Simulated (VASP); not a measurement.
# GaWSe2N (an interface model) in VASP: single point with PBEsol+D3(BJ)

Aim: the single point of GaWSe2N (an interface model) with PBEsol+D3(BJ).

Everything below comes from runs of VASP 6.6.1. Logs are shortened: lines on timing, memory, paths and dates and some standing lists are left out, and cuts for length are marked.

**1. The cell of the first run**

The cell holds layers of an interface, 5 atoms: a = 3.210 Å, b = 3.210 Å, c = 21.560 Å, α = 90.00°, β = 90.00°, γ = 120.00°.

**2. Single point, PBEsol+D3(BJ)**

File INCAR:

```
SYSTEM = GaWSe2N
PREC = Accurate
ENCUT = 520
EDIFF = 1E-6
ISMEAR = 0
SIGMA = 0.04
LREAL = .False.
LASPH = .True.
NELM = 120
ALGO = Normal
ISIF = 2
LWAVE = .False.
LCHARG = .True.
LDIPOL = .True.
IDIPOL = 3
DIPOL = 0.5 0.5 0.516
GGA = PS
IVDW = 12
LELF = .True.
LVHAR = .True.
LVACPOTAV = .True.
NBANDS = 30
GGA_COMPAT = .False.
NELMDL = -8
```

File KPOINTS:

```
Automatic mesh
0
Gamma
  12 12 1
  0 0 0
```

File POSCAR:

```
GaWSe2N
1.0
    3.2095680750      0.0000000000      0.0000000000
   -1.6047840375      2.7795674882      0.0000000000
    0.0000000000      0.0000000000     21.5600000000
Se W Ga N
2 1 1 1
Direct
    0.6666666667      0.3333333333      0.3502985583
    0.6666666667      0.3333333333      0.5073352606
    0.3333333333      0.6666666667      0.4287490795
    0.0000000000      0.0000000000      0.6468656593
    0.3333333333      0.6666666667      0.6483840952
```

Potentials or basis: VASP PAW PBE potentials, release 64 (Se, W_sv, Ga_d, N).

The run is started by

```sh
> cat potpaw_PBE.64/Se/POTCAR potpaw_PBE.64/W_sv/POTCAR potpaw_PBE.64/Ga_d/POTCAR potpaw_PBE.64/N/POTCAR > POTCAR
> mpirun -np 1 vasp_std > vasp.out
```

OUTCAR:

```text
SYSTEM = GaWSe2N
   PREC = Accurate
   ENCUT = 520
   EDIFF = 1E-6
   ISMEAR = 0
   LREAL = .False.
   LASPH = .True.
   NELM = 120
   ISIF = 2
   GGA = PS
   IVDW = 12
   NELMDL = -8
 IVDW          = 12

 ion  position               nearest neighbor table
   1  0.667  0.333  0.350-   3 2.51   3 2.51   3 2.51
   2  0.667  0.333  0.507-   3 2.51   3 2.51   3 2.51
   3  0.333  0.667  0.429-   1 2.51   1 2.51   1 2.51   2 2.51   2 2.51   2 2.51
   4  0.000  0.000  0.647-   5 1.85   5 1.85   5 1.85
   5  0.333  0.667  0.648-   4 1.85   4 1.85   4 1.85

  LATTYP: Found a hexagonal cell.
 ALAT       =     3.2095680750
 C/A-ratio  =     6.7174147724

  Lattice vectors:

 A1 = (   3.2095680750,   0.0000000000,   0.0000000000)
 A2 = (  -1.6047840375,   2.7795674882,   0.0000000000)
 A3 = (   0.0000000000,   0.0000000000,  21.5600000000)

Analysis of symmetry for initial positions (statically):
=====================================================================
 Subroutine PRICEL returns:
 Original cell was already a primitive cell.

 Routine SETGRP: Setting up the symmetry group for a
 hexagonal supercell.

 Subroutine GETGRP returns: Found  6 space group operations
 (whereof  6 operations were pure point group operations)
 out of a pool of 24 trial point group operations.

The static configuration has the point symmetry C_3v.

Analysis of symmetry for dynamics (positions and initial velocities):
=====================================================================
 Subroutine PRICEL returns:
 Original cell was already a primitive cell.

 Routine SETGRP: Setting up the symmetry group for a
 hexagonal supercell.

 Subroutine GETGRP returns: Found  6 space group operations
 (whereof  6 operations were pure point group operations)
 out of a pool of 24 trial point group operations.

The dynamic configuration has the point symmetry C_3v.

 Subroutine INISYM returns: Found  6 space group operations
 (whereof  6 operations are pure point group operations),
 and found     1 'primitive' translations

----------------------------------------------------------------------------------------

                                     Primitive cell

  volume of cell :     192.3413

  direct lattice vectors                    reciprocal lattice vectors
     3.209568075  0.000000000  0.000000000     0.311568403  0.179884101  0.000000000
    -1.604784037  2.779567488  0.000000000     0.000000000  0.359768203  0.000000000
     0.000000000  0.000000000 21.560000000     0.000000000  0.000000000  0.046382189

  length of vectors
     3.209568075  3.209568075 21.560000000     0.359768203  0.359768203  0.046382189

  position of ions in fractional coordinates (direct lattice)
     0.666666667  0.333333333  0.350298558
     0.666666667  0.333333333  0.507335261
     0.333333333  0.666666667  0.428749080
     0.000000000  0.000000000  0.646865659
     0.333333333  0.666666667  0.648384095

  ion indices of the primitive-cell ions
   primitive index   ion index
                 1           1
                 2           2
                 3           3
                 4           4
                 5           5

----------------------------------------------------------------------------------------

 KPOINTS: Automatic mesh

Automatic generation of k-mesh.
 Grid dimensions read from file:
 generate k-points for:   12   12    1

 Generating k-lattice:

  Cartesian coordinates                     Fractional coordinates (reciprocal lattice)
     0.025964034  0.014990342  0.000000000     0.083333333  0.000000000  0.000000000
     0.000000000  0.029980684  0.000000000     0.000000000  0.083333333  0.000000000
     0.000000000  0.000000000  0.046382189     0.000000000  0.000000000  1.000000000

  Length of vectors
     0.029980684  0.029980684  0.046382189

  Shift w.r.t. Gamma in fractional coordinates (k-lattice)
     0.000000000  0.000000000  0.000000000

 Subroutine IBZKPT returns following result:
 ===========================================

 Found     19 irreducible k-points:

 Following reciprocal coordinates:
            Coordinates               Weight
  0.000000  0.000000  0.000000      1.000000
  0.083333  0.000000  0.000000      6.000000
  0.166667 -0.000000  0.000000      6.000000
  0.250000 -0.000000  0.000000      6.000000
  0.333333 -0.000000  0.000000      6.000000
  0.416667 -0.000000  0.000000      6.000000
[... 11 lines left out ...]
  0.333333  0.250000  0.000000     12.000000
  0.333333  0.333333  0.000000      2.000000
   k-points           NKPTS =     19   k-points in BZ     NKDIM =     19   number of bands    NBANDS=     30
   number of dos      NEDOS =    301   number of ions     NIONS =      5
   total plane-waves  NPLWV =  92160
   dimension x,y,z NGX =    24 NGY =   24 NGZ =  160
   dimension x,y,z NGXF=    48 NGYF=   48 NGZF=  320
   ions per type =               2   1   1   1
   NGX,Y,Z   is equivalent  to a cutoff of  12.43, 12.43, 12.34 a.u.
   NGXF,Y,Z  is equivalent  to a cutoff of  24.86, 24.86, 24.67 a.u.
 SYSTEM =  GaWSe2N
   PREC   = accura    normal or accurate (medium, high low for compatibility)
   ISTART =      0    job   : 0-new  1-cont  2-samecut
   ICHARG =      2    charge: 1-file 2-atom 10-const
   ISPIN  =      1    spin polarized calculation?
   LNONCOLLINEAR =      F non collinear calculations
   LSORBIT =      F    spin-orbit coupling
   LASPH  =      T    aspherical Exc in radial PAW
   ENCUT  =  520.0 eV  38.22 Ry    6.18 a.u.   5.97  5.97 40.09*2*pi/ulx,y,z
   NELM   =    120;   NELMIN=  2; NELMDL= -8     # of ELM steps
   EDIFF  = 0.1E-05   stopping-criterion for ELM
   LREAL  =      F    real-space projection
   EDIFFG = 0.1E-04   stopping-criterion for IOM
   NSW    =      0    number of steps for IOM
   IBRION =     -1    ionic relax: 0-MD 1-quasi-New 2-CG
   NFREE  =      0    steps in history (QN), initial steepest desc. (CG)
   ISIF   =      2    stress and relaxation
   ISYM   =      2    0-nonsym 1-usesym 2-fastsym
   POTIM  = 0.5000    time-step for ionic-motion
   TEBEG  =    0.0;   TEEND  =   0.0 temperature during run
   PSTRESS=    0.0 pullay stress
   NELECT =      44.0000    total number of electrons
   NUPDOWN=      -1.0000    fix difference up-down
   EMIN   =  10.00;   EMAX   =-10.00  energy-range for DOS
   EFERMI =   0.00;   METHOD = LEGACY
   ISMEAR =     0;   SIGMA  =   0.04  broadening in eV -4-tet -1-fermi 0-gaus
   EFERMI_NEDOS =   21; number of points for ismear=-14 and -15
   IALGO  =     38    algorithm
   IMIX   =      4    mixing-type and parameters
     AMIX     =   0.40;   BMIX     =  1.00
     AMIX_MAG =   1.60;   BMIX_MAG =  1.00
  volume/ion in A,a.u.               =      38.47       259.60
  Fermi-wavevector in a.u.,A,eV,Ry     =   1.001232  1.892055 13.639380  1.002466
  Thomas-Fermi vector in A             =   2.133641
   LORBIT       =      0    0 simple, 1 ext, 2 COOP (PROOUT), +10 PAW based schemes
   GGA     = PS    functional components
   LHFCALC =     F    Hartree Fock is set to
   AEXX    =    0.0000 exact exchange contribution
   IVDW    =    12    specifies the selected vdW correction
   LEPSILON=     F    determine dielectric tensor
   LRPA    =     F    only Hartree local field effects (RPA)
 non-spin polarized calculation
 Gauss-broadening in eV      SIGMA  =   0.04
  energy-cutoff  :      520.00
  volume of cell :      192.34
 maximum number of plane-waves:      5232
 NGX is ok and might be reduce to    24
   NGX = 11   NGY = 11   NGZ = 81

 dipolmoment           0.000000      0.000000     -0.000042 electrons x Angstroem

 number of electron      44.0000003 magnetization

 dipolmoment           0.000000      0.000000      0.001567 electrons x Angstroem

 Free energy of the ion-electron system (eV)
  ---------------------------------------------------
  ext. energy  EPLUGINS =         0.00000000
  ---------------------------------------------------
  free energy    TOTEN  =       -35.49026994 eV

  energy without entropy =      -35.49026994  energy(sigma->0) =      -35.49026994

 E-fermi :  -0.0827     XC(G=0):  -5.3685

 val. band max:       -0.4567180824   @ k =   0.3333   0.3333   0.0000
 cond. band min:       1.1909461145   @ k =   0.1667   0.1667   0.0000
 fundamental gap:      1.6476641969
 Fermi energy:        -0.0827120173

 k-point     1 :       0.0000    0.0000    0.0000
  band No.  band energies     occupation
      1     -74.2855      2.00000
      2     -38.6003      2.00000
      3     -38.3827      2.00000
      4     -38.3827      2.00000
      5     -16.1108      2.00000
      6     -15.5329      2.00000
[... 22 lines left out ...]
     29       4.3970      0.00000
     30       5.1627      0.00000

 k-point     2 :       0.0833    0.0000    0.0000
  band No.  band energies     occupation
      1     -74.2845      2.00000
      2     -38.5963      2.00000
      3     -38.4035      2.00000
      4     -38.3875      2.00000
      5     -16.0545      2.00000
      6     -15.4184      2.00000
[... 22 lines left out ...]
     29       4.5559      0.00000
     30       5.5059      0.00000

 k-point     3 :       0.1667   -0.0000    0.0000
  band No.  band energies     occupation
      1     -74.2817      2.00000
      2     -38.5854      2.00000
      3     -38.4602      2.00000
      4     -38.4007      2.00000
      5     -15.9056      2.00000
      6     -15.0879      2.00000
[... 22 lines left out ...]
     29       4.9300      0.00000
     30       5.8657      0.00000

 k-point     4 :       0.2500   -0.0000    0.0000
  band No.  band energies     occupation
      1     -74.2780      2.00000
      2     -38.5704      2.00000
      3     -38.5366      2.00000
      4     -38.4187      2.00000
      5     -15.7193      2.00000
      6     -14.5846      2.00000
[... 451 lines left out ...]
     29       6.2617      0.00000
     30       7.0000      0.00000

 k-point    18 :       0.3333    0.2500    0.0000
  band No.  band energies     occupation
      1     -74.2691      2.00000
      2     -38.6340      2.00000
      3     -38.5429      2.00000
      4     -38.5348      2.00000
      5     -15.3664      2.00000
      6     -14.1284      2.00000
[... 22 lines left out ...]
     29       6.2983      0.00000
     30       7.0907      0.00000

 k-point    19 :       0.3333    0.3333    0.0000
  band No.  band energies     occupation
      1     -74.2686      2.00000
      2     -38.6094      2.00000
      3     -38.5802      2.00000
      4     -38.5328      2.00000
      5     -15.3468      2.00000
      6     -14.1307      2.00000
[... 22 lines left out ...]
     29       6.2183      0.00000
     30       7.2976      0.00000

------------------------ aborting loop because EDIFF is reached ----------------------------------------

 Edisp (eV)   -1.33739

 E8    (eV) :    -0.9117

  FORCE on cell =-STRESS in cart. coord.  units (eV):
  Direction    XX          YY          ZZ          XY          YZ          ZX
  --------------------------------------------------------------------------------------
  -------------------------------------------------------------------------------------
  Total      -0.28853    -0.28853     0.19217    -0.00000     0.00000     0.00000
  in kB      -2.40340    -2.40340     1.60079    -0.00000     0.00000     0.00000
  external pressure =       -1.07 kB  Pullay stress =        0.00 kB

 VOLUME and BASIS-vectors are now :
 -----------------------------------------------------------------------------
  energy-cutoff  :      520.00
  volume of cell :      192.34
      direct lattice vectors                 reciprocal lattice vectors
     3.209568075  0.000000000  0.000000000     0.311568403  0.179884101  0.000000000
    -1.604784037  2.779567488  0.000000000     0.000000000  0.359768203  0.000000000
     0.000000000  0.000000000 21.560000000     0.000000000  0.000000000  0.046382189

 POSITION                                       TOTAL-FORCE (eV/Angst)
 -----------------------------------------------------------------------------------
      1.60478      0.92652      7.55244         0.000000     -0.000000     -0.066156
      1.60478      0.92652     10.93815         0.000000     -0.000000      0.064881
     -0.00000      1.85304      9.24383         0.000000     -0.000000     -0.000894
      0.00000      0.00000     13.94642        -0.000000     -0.000000      0.004027
     -0.00000      1.85304     13.97916        -0.000000      0.000000     -0.001858
 -----------------------------------------------------------------------------------
    total drift:                                0.000007     -0.000002      0.000105

  FREE ENERGIE OF THE ION-ELECTRON SYSTEM (eV)
  ---------------------------------------------------
  free  energy   TOTEN  =       -36.8276564774 eV

  energy  without entropy=      -36.8276564774  energy(sigma->0) =      -36.82765648

 vacuum level on the upper side and lower side of the slab         4.696         4.664
```

Wall time 4.4 min (1 thread of Intel Xeon 8481C, shared host); peak memory 0.38 GiB.

What came out:

```
Free energy                : -36.8277 eV
Largest force              : 0.066 eV/Å
Band gap on the k mesh     : 1.65 eV (least direct gap 1.99 eV)
Dispersion energy per atom : -0.267 eV
```

Forces in eV/Å, atoms in the order of the input:
```
Se   0.000  0.000 -0.066
Se   0.000  0.000  0.065
W    0.000  0.000 -0.001
Ga   0.000  0.000  0.004
N    0.000  0.000 -0.002
```

Caveat: the PAW data sets were made with another functional, which shifts forces and pressure a little; spin-orbit coupling is left out, which moves the levels of the heavy elements.
